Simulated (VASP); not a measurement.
# Li2Rh3 (P6/mmm) in VASP: single point with PBE

Aim: the single point of Li2Rh3 with PBE.

All numbers are computed with VASP 6.6.1; they aren't measurements. Logs are shortened: lines on timing, memory, paths and dates and some standing lists are left out, and cuts for length are marked.

**1. The cell of the first run**

It takes space group P6/mmm (No. 191, hexagonal). Conventional cell: a = 4.945 Å, b = 4.945 Å, c = 5.976 Å, α = 90.00°, β = 90.00°, γ = 120.00°. Li (site symmetry 6mm) has 2 Li at 2.59 to 3.39 Å and 6 Rh at 2.79 Å within 3.4 Å. Within 3.3 Å of Rh (site symmetry mmm) lie 4 Rh at 2.47 Å and 4 Li at 2.79 Å.

The cell was generated, and may not be a known phase.

**2. Single point, PBE**

INCAR reads:

```
PREC = Accurate
ENCUT = 750
EDIFF = 1E-6
ISMEAR = 0
SIGMA = 0.2
LREAL = False
LASPH = True
NELM = 120
ALGO = Normal
ISIF = 2
LWAVE = False
LCHARG = True
GGA = PE
LELF = True
LVHAR = True
NBANDS = 34
GGA_COMPAT = False
```

KPOINTS reads:

```
regular mesh
0
Gamma
  5 5 3
```

POSCAR reads:

```
Li2Rh3
1.0
    4.9445118153     -0.0000000039      0.0000000000
   -2.4722559043      4.2820728433      0.0000000000
    0.0000000000      0.0000000000      5.9759465846
Li Rh
2 3
Direct
    0.3333333333      0.6666666667      0.2833051247
    0.3333333333      0.6666666667      0.7166948753
    0.8333330569      0.1666669431      0.5000000000
    0.8333330569      0.6666661138      0.5000000000
    0.3333338862      0.1666669431      0.5000000000
```

Potentials or basis: VASP PAW PBE potentials, release 64 (Li_sv, Rh_pv).

Launch:

```console
$ cat potpaw_PBE.64/Li_sv/POTCAR potpaw_PBE.64/Rh_pv/POTCAR > POTCAR
$ mpirun -np 1 vasp_std > vasp.out
```

OUTCAR:

```text
PREC = Accurate
   ENCUT = 750
   EDIFF = 1E-6
   ISMEAR = 0
   LREAL = False
   LASPH = True
   NELM = 120
   ISIF = 2
   GGA = PE

 ion  position               nearest neighbor table
   1  0.333  0.667  0.283-   2 2.59   4 2.79   5 2.79   3 2.79   3 2.79   4 2.79   5 2.79
   2  0.333  0.667  0.717-   1 2.59   4 2.79   5 2.79   3 2.79   3 2.79   4 2.79   5 2.79
   3  0.833  0.167  0.500-   5 2.47   4 2.47   5 2.47   4 2.47   1 2.79   1 2.79   2 2.79   2 2.79

   4  0.833  0.667  0.500-   5 2.47   3 2.47   5 2.47   3 2.47   2 2.79   1 2.79   1 2.79   2 2.79

   5  0.333  0.167  0.500-   4 2.47   3 2.47   4 2.47   3 2.47   1 2.79   2 2.79   1 2.79   2 2.79

  LATTYP: Found a hexagonal cell.
 ALAT       =     4.9445118153
 C/A-ratio  =     1.2086019425

  Lattice vectors:

 A1 = (   4.9445118153,  -0.0000000039,   0.0000000000)
 A2 = (  -2.4722559043,   4.2820728433,   0.0000000000)
 A3 = (   0.0000000000,   0.0000000000,   5.9759465846)

Analysis of symmetry for initial positions (statically):
=====================================================================
 Subroutine PRICEL returns:
 Original cell was already a primitive cell.

 Routine SETGRP: Setting up the symmetry group for a
 hexagonal supercell.

 Subroutine GETGRP returns: Found 24 space group operations
 (whereof 12 operations were pure point group operations)
 out of a pool of 24 trial point group operations.

The static configuration has the point symmetry D_3h.
 The point group associated with its full space group is D_6h.

Analysis of symmetry for dynamics (positions and initial velocities):
=====================================================================
 Subroutine PRICEL returns:
 Original cell was already a primitive cell.

 Routine SETGRP: Setting up the symmetry group for a
 hexagonal supercell.

 Subroutine GETGRP returns: Found 24 space group operations
 (whereof 12 operations were pure point group operations)
 out of a pool of 24 trial point group operations.

The dynamic configuration has the point symmetry D_3h.
 The point group associated with its full space group is D_6h.

 Subroutine INISYM returns: Found 24 space group operations
 (whereof 12 operations are pure point group operations),
 and found     1 'primitive' translations

----------------------------------------------------------------------------------------

                                     Primitive cell

  volume of cell :     126.5273

  direct lattice vectors                    reciprocal lattice vectors
     4.944511815 -0.000000004  0.000000000     0.202244435  0.116765879  0.000000000
    -2.472255904  4.282072843  0.000000000     0.000000000  0.233531758  0.000000000
     0.000000000  0.000000000  5.975946585     0.000000000  0.000000000  0.167337506

  length of vectors
     4.944511815  4.944511815  5.975946585     0.233531758  0.233531758  0.167337506

  position of ions in fractional coordinates (direct lattice)
     0.333333333  0.666666667  0.283305125
     0.333333333  0.666666667  0.716694875
     0.833333057  0.166666943  0.500000000
     0.833333057  0.666666114  0.500000000
     0.333333886  0.166666943  0.500000000

  ion indices of the primitive-cell ions
   primitive index   ion index
                 1           1
                 2           2
                 3           3
                 4           4
                 5           5

----------------------------------------------------------------------------------------

 KPOINTS: regular mesh

Automatic generation of k-mesh.
 Grid dimensions read from file:
 generate k-points for:    5    5    3

 Generating k-lattice:

  Cartesian coordinates                     Fractional coordinates (reciprocal lattice)
     0.040448887  0.023353176  0.000000000     0.200000000  0.000000000  0.000000000
     0.000000000  0.046706352  0.000000000     0.000000000  0.200000000  0.000000000
     0.000000000  0.000000000  0.055779169     0.000000000  0.000000000  0.333333333

  Length of vectors
     0.046706352  0.046706352  0.055779169

  Shift w.r.t. Gamma in fractional coordinates (k-lattice)
     0.000000000  0.000000000  0.000000000

 Subroutine IBZKPT returns following result:
 ===========================================

 Found     10 irreducible k-points:

 Following reciprocal coordinates:
            Coordinates               Weight
  0.000000  0.000000  0.000000      1.000000
  0.200000  0.000000  0.000000      6.000000
  0.400000  0.000000  0.000000      6.000000
  0.200000  0.200000  0.000000      6.000000
  0.400000  0.200000  0.000000      6.000000
  0.000000  0.000000  0.333333      2.000000
  0.200000  0.000000  0.333333     12.000000
  0.400000  0.000000  0.333333     12.000000
  0.200000  0.200000  0.333333     12.000000
  0.400000  0.200000  0.333333     12.000000
   k-points           NKPTS =     10   k-points in BZ     NKDIM =     10   number of bands    NBANDS=     34
   number of dos      NEDOS =    301   number of ions     NIONS =      5
   total plane-waves  NPLWV = 124416
   dimension x,y,z NGX =    48 NGY =   48 NGZ =   54
   dimension x,y,z NGXF=    96 NGYF=   96 NGZF=  108
   ions per type =               2   3
   NGX,Y,Z   is equivalent  to a cutoff of  16.14, 16.14, 15.02 a.u.
   NGXF,Y,Z  is equivalent  to a cutoff of  32.28, 32.28, 30.04 a.u.
 SYSTEM =  unknown system
   PREC   = accura    normal or accurate (medium, high low for compatibility)
   ISTART =      0    job   : 0-new  1-cont  2-samecut
   ICHARG =      2    charge: 1-file 2-atom 10-const
   ISPIN  =      1    spin polarized calculation?
   LNONCOLLINEAR =      F non collinear calculations
   LSORBIT =      F    spin-orbit coupling
   LASPH  =      T    aspherical Exc in radial PAW
   ENCUT  =  750.0 eV  55.12 Ry    7.42 a.u.  11.04 11.04 13.34*2*pi/ulx,y,z
   NELM   =    120;   NELMIN=  2; NELMDL= -5     # of ELM steps
   EDIFF  = 0.1E-05   stopping-criterion for ELM
   LREAL  =      F    real-space projection
   EDIFFG = 0.1E-04   stopping-criterion for IOM
   NSW    =      0    number of steps for IOM
   IBRION =     -1    ionic relax: 0-MD 1-quasi-New 2-CG
   NFREE  =      0    steps in history (QN), initial steepest desc. (CG)
   ISIF   =      2    stress and relaxation
   ISYM   =      2    0-nonsym 1-usesym 2-fastsym
   POTIM  = 0.5000    time-step for ionic-motion
   TEBEG  =    0.0;   TEEND  =   0.0 temperature during run
   PSTRESS=    0.0 pullay stress
   NELECT =      51.0000    total number of electrons
   NUPDOWN=      -1.0000    fix difference up-down
   EMIN   =  10.00;   EMAX   =-10.00  energy-range for DOS
   EFERMI =   0.00;   METHOD = LEGACY
   ISMEAR =     0;   SIGMA  =   0.20  broadening in eV -4-tet -1-fermi 0-gaus
   EFERMI_NEDOS =   21; number of points for ismear=-14 and -15
   IALGO  =     38    algorithm
   IMIX   =      4    mixing-type and parameters
     AMIX     =   0.40;   BMIX     =  1.00
     AMIX_MAG =   1.60;   BMIX_MAG =  1.00
  volume/ion in A,a.u.               =      25.31       170.77
  Fermi-wavevector in a.u.,A,eV,Ry     =   1.209308  2.285260 19.897503  1.462425
  Thomas-Fermi vector in A             =   2.344889
   LORBIT       =      0    0 simple, 1 ext, 2 COOP (PROOUT), +10 PAW based schemes
   GGA     = PE    functional components
   LHFCALC =     F    Hartree Fock is set to
   AEXX    =    0.0000 exact exchange contribution
   IVDW    =     0    specifies the selected vdW correction
   LEPSILON=     F    determine dielectric tensor
   LRPA    =     F    only Hartree local field effects (RPA)
 non-spin polarized calculation
 Gauss-broadening in eV      SIGMA  =   0.20
  energy-cutoff  :      750.00
  volume of cell :      126.53
 maximum number of plane-waves:      5923
 NGX is ok and might be reduce to    48

 number of electron      50.9999994 magnetization

 Free energy of the ion-electron system (eV)
  ---------------------------------------------------
  ext. energy  EPLUGINS =         0.00000000
  ---------------------------------------------------
  free energy    TOTEN  =       -22.63088320 eV

  energy without entropy =      -22.50791632  energy(sigma->0) =      -22.56939976

 E-fermi :   2.0037     XC(G=0):  -7.9928

 val. band max:        1.9620435439   @ k =   0.2000   0.0000   0.0000
 cond. band min:       2.1010833012   @ k =   0.0000   0.0000   0.0000
 fundamental gap:      0.1390397573
 Fermi energy:         2.0036993434

 k-point     1 :       0.0000    0.0000    0.0000
  band No.  band energies     occupation
      1     -44.9398      2.00000
      2     -44.2519      2.00000
      3     -44.2519      2.00000
      4     -43.7716      2.00000
      5     -43.7630      2.00000
      6     -43.6941      2.00000
[... 26 lines left out ...]
     33      10.6196      0.00000
     34      10.6198      0.00000

 k-point     2 :       0.2000    0.0000    0.0000
  band No.  band energies     occupation
      1     -44.8605      2.00000
      2     -44.2573      2.00000
      3     -44.1977      2.00000
      4     -43.7839      2.00000
      5     -43.7637      2.00000
      6     -43.7329      2.00000
[... 26 lines left out ...]
     33       9.3536      0.00000
     34       9.7432      0.00000

 k-point     3 :       0.4000    0.0000    0.0000
  band No.  band energies     occupation
      1     -44.6927      2.00000
      2     -44.2757      2.00000
      3     -44.0672      2.00000
      4     -43.9336      2.00000
      5     -43.8117      2.00000
      6     -43.7507      2.00000
[... 26 lines left out ...]
     33       7.7682      0.00000
     34       8.3329      0.00000
[... 186 lines left out ...]
 k-point     9 :       0.2000    0.2000    0.3333
  band No.  band energies     occupation
      1     -44.7254      2.00000
      2     -44.2921      2.00000
      3     -44.0905      2.00000
      4     -43.9072      2.00000
      5     -43.7540      2.00000
      6     -43.7475      2.00000
[... 26 lines left out ...]
     33       8.0414      0.00000
     34       8.9602      0.00000

 k-point    10 :       0.4000    0.2000    0.3333
  band No.  band energies     occupation
      1     -44.5846      2.00000
      2     -44.3698      2.00000
      3     -43.9950      2.00000
      4     -43.9723      2.00000
      5     -43.8027      2.00000
      6     -43.7482      2.00000
[... 26 lines left out ...]
     33       8.9014      0.00000
     34       9.3207      0.00000

------------------------ aborting loop because EDIFF is reached ----------------------------------------

  FORCE on cell =-STRESS in cart. coord.  units (eV):
  Direction    XX          YY          ZZ          XY          YZ          ZX
  --------------------------------------------------------------------------------------
  -------------------------------------------------------------------------------------
  Total        0.0602789      0.0602789      0.5212257     -0.0000000      0.0000000      0.0000000
  in kB        0.7632938      0.7632938      6.6001264     -0.0000000      0.0000000      0.0000000
  external PRESSURE =       2.7089047 kB  Pullay stress =       0.0000000 kB

 VOLUME and BASIS-vectors are now :
 -----------------------------------------------------------------------------
  energy-cutoff  :      750.00
  volume of cell :      126.53
      direct lattice vectors                 reciprocal lattice vectors
     4.944511815 -0.000000004  0.000000000     0.202244435  0.116765879  0.000000000
    -2.472255904  4.282072843  0.000000000     0.000000000  0.233531758  0.000000000
     0.000000000  0.000000000  5.975946585     0.000000000  0.000000000  0.167337506

 POSITION                                       TOTAL-FORCE (eV/Angst)
 -----------------------------------------------------------------------------------
      0.00000      2.85472      1.69302        -0.000000     -0.000000      0.014237
      0.00000      2.85472      4.28293        -0.000000     -0.000000     -0.014237
      3.70838      0.71368      2.98797        -0.000000      0.000000      0.000000
      2.47226      2.85471      2.98797        -0.000000      0.000000     -0.000000
      1.23613      0.71368      2.98797         0.000000     -0.000000      0.000000
 -----------------------------------------------------------------------------------
    total drift:                               -0.000000      0.000000      0.000000

  FREE ENERGIE OF THE ION-ELECTRON SYSTEM (eV)
  ---------------------------------------------------
  free  energy   TOTEN  =       -22.6308831959 eV

  energy  without entropy=      -22.5079163151  energy(sigma->0) =      -22.56939976
```

Run time: 91 s. Hardware: 1 thread of Intel Xeon 8481C, shared host; peak memory 0.36 GiB.

What came out:

| Property | Result |
| --- | --- |
| Free energy | -22.6309 eV |
| Pressure | 0.3 GPa |
| Largest force | 0.014 eV/Å |
| Band gap on the k mesh | zero (an odd number of electrons rules out a gap without spin polarisation) |

Forces on the atoms (eV/Å):
```
Li   0.000  0.000  0.014
Li   0.000  0.000 -0.014
Rh   0.000  0.000  0.000
Rh   0.000  0.000  0.000
Rh   0.000  0.000  0.000
```

Stress tensor (GPa, compression positive):
```
0.08 0.00 0.00
0.00 0.08 0.00
0.00 0.00 0.66
```

The gap in the log of VASP goes by the Fermi energy; the results here count the filled bands.